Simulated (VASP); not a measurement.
Crystal: YP.

```xyz
2
Lattice="0.0000 3.1449 3.1449 3.1449 0.0000 3.1449 3.1449 3.1449 0.0000" Properties=species:S:1:pos:R:3 pbc="T T T"
Y     0.0000    0.0000    0.0000
P     1.5724    1.5724    1.5724
```

Base run:

* Program: VASP 6.6.1
* Functional: PBE
* Potentials or basis: VASP PAW PBE potentials, release 64 (Y_sv, P)
* Cutoff: 500 eV
* k mesh: 6 × 6 × 6
* Occupations: gaussian, width 0.01 eV
* Spin: no spin polarisation

Its results: band gap on the k mesh 1.64 eV; pressure -0.1 GPa.

Q: The run is repeated on the same cell with these changes: functional from PBE to r2SCAN; cutoff from 500 eV to 550 eV; further incar settings from ALGO = Normal; EDIFF = 1e-06; NBANDS = 15; ISYM = 0 to ALGO = Normal; EDIFF = 1e-06; NBANDS = 15. What comes out?

A: Band gap on the k mesh 1.94 eV; pressure -0.1 GPa.

Caveats: the structure was generated, so it needn't be the stable form of YP; the PAW data sets were made with another functional, which shifts forces and pressure a little (at least some runs).

A k mesh can miss the band edges.

Wall-clock times with 2 atoms in the input: PBE single point, 58 s; r2SCAN single point, 1.8 min. They ran on one MPI rank of Intel Xeon (Emerald Rapids). Launch command: `mpirun -np 1 vasp_std > vasp.out`. Each time covers all that its run computed. The hosts were shared with other jobs.
